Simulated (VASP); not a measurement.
# Li3MoN2 (P6/mmm) in VASP: a series of runs

The runs below take Li3MoN2 through single point, with PBE.

Everything below comes from runs of VASP 6.6.1. Logs are shortened: lines on timing, memory, paths and dates and some standing lists are left out, and cuts for length are marked.

## Step 1: The cell of the first run

Symmetry: P6/mmm, No. 191, hexagonal system. Conventional cell: a = 5.557 Å, b = 5.557 Å, c = 2.257 Å, α = 90.00°, β = 90.00°, γ = 120.00°. Within 2.6 Å of Li (site symmetry mmm) lie 4 N at 1.96 Å and 2 Li at 2.26 Å. Within 3.0 Å of Mo (site symmetry 6/mmm) lie 2 Mo at 2.26 Å and 6 Li at 2.78 Å. N (site symmetry -6m2) has 6 Li at 1.96 Å and 2 N at 2.26 Å within 2.6 Å.

The cell was generated, and may not be a known phase.

## Step 2: Single point, PBE, collinear spin

INCAR

```
SYSTEM = Li3MoN2
ALGO     = Normal         ! electronic algorithm
EDIFF    = 1E-6           ! SCF threshold, eV
ENCUT    = 750            ! plane-wave cutoff, eV
GGA      = PE             ! functional
GGA_COMPAT= .False.      
ISIF     = 2              ! what is computed and relaxed
ISMEAR   = 0              ! smearing method
ISPIN    = 2              ! spin polarisation
LASPH    = .True.         ! aspherical terms in the spheres
LCHARG   = .True.         ! write CHGCAR
LELF     = .True.         ! ELF
LMAXMIX  = 4              ! l up to which the mixer works
LORBIT   = 11             ! projections on sites
LREAL    = .False.        ! projectors in reciprocal space
LVHAR    = .True.       
LWAVE    = .False.        ! write WAVECAR
MAGMOM   = 0 0 0 1 0 0    ! initial moments
NBANDS   = 30             ! bands
NELM     = 200            ! most SCF steps
PREC     = Accurate       ! precision mode
SIGMA    = 0.15           ! smearing width, eV
```

KPOINTS

```
k-points
0
Gamma
  3 3 3
  0 0 0
```

POSCAR

```
Li3MoN2
1.0
    5.5572313984      0.0000000034      0.0000000000
   -2.7786157021      4.8127035640      0.0000000000
    0.0000000000      0.0000000000      2.2573934324
Li Mo N
3 1 2
Direct
    0.5000005664      0.0000000000      0.5000000000
    0.0000000000      0.5000005664      0.5000000000
    0.4999994336      0.4999994336      0.5000000000
    0.0000000000      0.0000000000      0.5000000000
    0.3333333333      0.6666666667      0.0000000000
    0.6666666667      0.3333333333      0.0000000000
```

Potentials or basis: VASP PAW PBE potentials, release 64 (Li_sv, Mo_sv, N).

Run with:

```console
cat potpaw_PBE.64/Li_sv/POTCAR potpaw_PBE.64/Mo_sv/POTCAR potpaw_PBE.64/N/POTCAR > POTCAR
mpirun -np 1 vasp_std > vasp.out
```

OUTCAR:

```text
SYSTEM = Li3MoN2
   EDIFF = 1E-6
   ENCUT = 750
   GGA = PE
   ISIF = 2
   ISMEAR = 0
   ISPIN = 2
   LASPH = .True.
   LORBIT = 11
   LREAL = .False.
   NELM = 200
   PREC = Accurate

 ion  position               nearest neighbor table
   1  0.500  0.000  0.500-   6 1.96   6 1.96   5 1.96   5 1.96   4 2.78   4 2.78
   2  0.000  0.500  0.500-   5 1.96   5 1.96   6 1.96   6 1.96   4 2.78   4 2.78
   3  0.500  0.500  0.500-   5 1.96   6 1.96   5 1.96   6 1.96   4 2.78   4 2.78
   4  0.000  0.000  0.500-   2 2.78   1 2.78   3 2.78   2 2.78   1 2.78   3 2.78
   5  0.333  0.667  0.000-   1 1.96   1 1.96   2 1.96   2 1.96   3 1.96   3 1.96
   6  0.667  0.333  0.000-   1 1.96   1 1.96   2 1.96   2 1.96   3 1.96   3 1.96

  LATTYP: Found a hexagonal cell.
 ALAT       =     5.5572313984
 C/A-ratio  =     0.4062082844

  Lattice vectors:

 A1 = (   5.5572313984,   0.0000000034,   0.0000000000)
 A2 = (  -2.7786157021,   4.8127035640,   0.0000000000)
 A3 = (   0.0000000000,   0.0000000000,   2.2573934324)

Analysis of symmetry for initial positions (statically):
=====================================================================
 Subroutine PRICEL returns:
 Original cell was already a primitive cell.

 Routine SETGRP: Setting up the symmetry group for a
 hexagonal supercell.

 Subroutine GETGRP returns: Found 24 space group operations
 (whereof 24 operations were pure point group operations)
 out of a pool of 24 trial point group operations.

The static configuration has the point symmetry D_6h.

Analysis of symmetry for dynamics (positions and initial velocities):
=====================================================================
 Subroutine PRICEL returns:
 Original cell was already a primitive cell.

 Routine SETGRP: Setting up the symmetry group for a
 hexagonal supercell.

 Subroutine GETGRP returns: Found 24 space group operations
 (whereof 24 operations were pure point group operations)
 out of a pool of 24 trial point group operations.

The dynamic configuration has the point symmetry D_6h.

Analysis of structural, dynamic, and magnetic symmetry:
=====================================================================
 Subroutine PRICEL returns:
 Original cell was already a primitive cell.

 Routine SETGRP: Setting up the symmetry group for a
 hexagonal supercell.

 Subroutine GETGRP returns: Found 24 space group operations
 (whereof 24 operations were pure point group operations)
 out of a pool of 24 trial point group operations.

The overall configuration has the point symmetry D_6h.

 Subroutine INISYM returns: Found 24 space group operations
 (whereof 24 operations are pure point group operations),
 and found     1 'primitive' translations

----------------------------------------------------------------------------------------

                                     Primitive cell

  volume of cell :      60.3747

  direct lattice vectors                    reciprocal lattice vectors
     5.557231398  0.000000003  0.000000000     0.179945719  0.103891709  0.000000000
    -2.778615702  4.812703564  0.000000000    -0.000000000  0.207783419  0.000000000
     0.000000000  0.000000000  2.257393432     0.000000000  0.000000000  0.442988797

  length of vectors
     5.557231398  5.557231398  2.257393432     0.207783419  0.207783419  0.442988797

  position of ions in fractional coordinates (direct lattice)
     0.500000566  0.000000000  0.500000000
     0.000000000  0.500000566  0.500000000
     0.499999434  0.499999434  0.500000000
     0.000000000  0.000000000  0.500000000
     0.333333333  0.666666667  0.000000000
     0.666666667  0.333333333  0.000000000

  ion indices of the primitive-cell ions
   primitive index   ion index
                 1           1
                 2           2
                 3           3
                 4           4
                 5           5
                 6           6

----------------------------------------------------------------------------------------

 KPOINTS: k-points

Automatic generation of k-mesh.
[... 27 lines left out ...]
  0.333333  0.000000  0.333333     12.000000
  0.333333  0.333333  0.333333      4.000000
   k-points           NKPTS =      6   k-points in BZ     NKDIM =      6   number of bands    NBANDS=     30
   number of dos      NEDOS =    301   number of ions     NIONS =      6
   total plane-waves  NPLWV =  50000
   dimension x,y,z NGX =    50 NGY =   50 NGZ =   20
   dimension x,y,z NGXF=   100 NGYF=  100 NGZF=   40
   ions per type =               3   1   2
   NGX,Y,Z   is equivalent  to a cutoff of  14.96, 14.96, 14.73 a.u.
   NGXF,Y,Z  is equivalent  to a cutoff of  29.92, 29.92, 29.46 a.u.
 SYSTEM =  Li3MoN2
   PREC   = accura    normal or accurate (medium, high low for compatibility)
   ISTART =      0    job   : 0-new  1-cont  2-samecut
   ICHARG =      2    charge: 1-file 2-atom 10-const
   ISPIN  =      2    spin polarized calculation?
   LNONCOLLINEAR =      F non collinear calculations
   LSORBIT =      F    spin-orbit coupling
   LASPH  =      T    aspherical Exc in radial PAW
   ENCUT  =  750.0 eV  55.12 Ry    7.42 a.u.  12.41 12.41  5.04*2*pi/ulx,y,z
   NELM   =    200;   NELMIN=  2; NELMDL= -5     # of ELM steps
   EDIFF  = 0.1E-05   stopping-criterion for ELM
   LREAL  =      F    real-space projection
   EDIFFG = 0.1E-04   stopping-criterion for IOM
   NSW    =      0    number of steps for IOM
   IBRION =     -1    ionic relax: 0-MD 1-quasi-New 2-CG
   NFREE  =      0    steps in history (QN), initial steepest desc. (CG)
   ISIF   =      2    stress and relaxation
   ISYM   =      2    0-nonsym 1-usesym 2-fastsym
   POTIM  = 0.5000    time-step for ionic-motion
   TEBEG  =    0.0;   TEEND  =   0.0 temperature during run
   PSTRESS=    0.0 pullay stress
   NELECT =      33.0000    total number of electrons
   NUPDOWN=      -1.0000    fix difference up-down
   EMIN   =  10.00;   EMAX   =-10.00  energy-range for DOS
   EFERMI =   0.00;   METHOD = LEGACY
   ISMEAR =     0;   SIGMA  =   0.15  broadening in eV -4-tet -1-fermi 0-gaus
   EFERMI_NEDOS =   21; number of points for ismear=-14 and -15
   IALGO  =     38    algorithm
   IMIX   =      4    mixing-type and parameters
     AMIX     =   0.40;   BMIX     =  1.00
     AMIX_MAG =   1.60;   BMIX_MAG =  1.00
  volume/ion in A,a.u.               =      10.06        67.90
  Fermi-wavevector in a.u.,A,eV,Ry     =   1.338529  2.529453 24.377021  1.791661
  Thomas-Fermi vector in A             =   2.466992
   LORBIT       =     11    0 simple, 1 ext, 2 COOP (PROOUT), +10 PAW based schemes
   GGA     = PE    functional components
   LHFCALC =     F    Hartree Fock is set to
   AEXX    =    0.0000 exact exchange contribution
   IVDW    =     0    specifies the selected vdW correction
   LEPSILON=     F    determine dielectric tensor
   LRPA    =     F    only Hartree local field effects (RPA)
 spin polarized calculation
 Gauss-broadening in eV      SIGMA  =   0.15
  energy-cutoff  :      750.00
  volume of cell :       60.37
 maximum number of plane-waves:      2829
 NGX is ok and might be reduce to    50

 number of electron      32.9999995 magnetization      -0.0075025

 number of electron      32.9999995 magnetization       0.0009726

 Free energy of the ion-electron system (eV)
  ---------------------------------------------------
  ext. energy  EPLUGINS =         0.00000000
  ---------------------------------------------------
  free energy    TOTEN  =       -29.56679648 eV

  energy without entropy =      -29.53226039  energy(sigma->0) =      -29.54952844

 E-fermi :   4.9322     XC(G=0): -10.8092

 val. band max:        4.9315190146   @ k =   0.3333   0.3333   0.3333
 cond. band min:       5.0862007789   @ k =   0.0000   0.0000   0.0000
 fundamental gap:      0.1546817643
 Fermi energy:         4.9322204622

 spin component 1

 k-point     1 :       0.0000    0.0000    0.0000
  band No.  band energies     occupation
      1     -56.4292      1.00000
      2     -38.6720      1.00000
      3     -38.6268      1.00000
      4     -38.6268      1.00000
      5     -30.4001      1.00000
      6     -30.4001      1.00000
[... 175 lines left out ...]
     27      17.5102      0.00000
     28      19.0459      0.00000
 Fermi energy:         4.9322204622

 spin component 2

 k-point     1 :       0.0000    0.0000    0.0000
  band No.  band energies     occupation
      1     -56.4293      1.00000
      2     -38.6719      1.00000
      3     -38.6267      1.00000
      4     -38.6267      1.00000
      5     -30.4003      1.00000
      6     -30.4003      1.00000
[... 175 lines left out ...]
     27      17.5102      0.00000
     28      19.0461      0.00000
 [bands above 28 left out]

------------------------ aborting loop because EDIFF is reached ----------------------------------------

  FORCE on cell =-STRESS in cart. coord.  units (eV):
  Direction    XX          YY          ZZ          XY          YZ          ZX
  --------------------------------------------------------------------------------------
  -------------------------------------------------------------------------------------
  Total        0.2692620      0.2692620      0.1435759      0.0000000     -0.0000000      0.0000000
  in kB        7.1454704      7.1454704      3.8101072      0.0000000     -0.0000000      0.0000000
  external PRESSURE =       6.0336827 kB  Pullay stress =       0.0000000 kB

 VOLUME and BASIS-vectors are now :
 -----------------------------------------------------------------------------
  energy-cutoff  :      750.00
  volume of cell :       60.37
      direct lattice vectors                 reciprocal lattice vectors
     5.557231398  0.000000003  0.000000000     0.179945719  0.103891709  0.000000000
    -2.778615702  4.812703564  0.000000000    -0.000000000  0.207783419  0.000000000
     0.000000000  0.000000000  2.257393432     0.000000000  0.000000000  0.442988797

 POSITION                                       TOTAL-FORCE (eV/Angst)
 -----------------------------------------------------------------------------------
      2.77862      0.00000      1.12870        -0.000000      0.000000      0.000000
     -1.38931      2.40635      1.12870         0.000000      0.000000      0.000000
      1.38931      2.40635      1.12870         0.000000      0.000000      0.000000
      0.00000      0.00000      1.12870         0.000000      0.000000      0.000000
     -0.00000      3.20847      0.00000         0.000000     -0.000000      0.000000
      2.77862      1.60423      0.00000         0.000000      0.000000     -0.000000
 -----------------------------------------------------------------------------------
    total drift:                               -0.000000     -0.000000      0.000000

  FREE ENERGIE OF THE ION-ELECTRON SYSTEM (eV)
  ---------------------------------------------------
  free  energy   TOTEN  =       -29.5667964841 eV

  energy  without entropy=      -29.5322603937  energy(sigma->0) =      -29.54952844

 total charge

# of ion       s       p       d       tot
------------------------------------------
    1        2.050   0.106   0.000   2.156
    2        2.050   0.106   0.000   2.156
    3        2.050   0.106   0.000   2.156
    4        2.269   6.021   4.358  12.648
    5        1.319   2.187   0.000   3.505
    6        1.319   2.187   0.000   3.505
--------------------------------------------------
tot         11.057  10.711   4.358  26.127

 magnetization (x)

# of ion       s       p       d       tot
------------------------------------------
    1        0.000   0.000   0.000   0.000
    2        0.000   0.000   0.000   0.000
    3        0.000   0.000   0.000   0.000
    4       -0.000  -0.000  -0.000  -0.000
    5        0.000   0.000   0.000   0.000
    6        0.000   0.000   0.000   0.000
--------------------------------------------------
tot         -0.000   0.001  -0.000   0.001
```

Run time: 78 s. Hardware: 1 thread of Intel Xeon (Emerald Rapids), shared host; peak memory 0.27 GiB.

Results:

| Item | Value |
| --- | --- |
| Free energy | -29.5668 eV |
| Pressure | 0.6 GPa |
| Net moment | 0.00 μB per cell |
| Valence electrons inside the program's atomic spheres | Li 2.16; Mo 12.65; N 3.50 |

Caveat: the k points lie up to 0.93 Å⁻¹ apart, too coarse for converged energies, forces and pressures.

(Continued in part 2 of 2.)
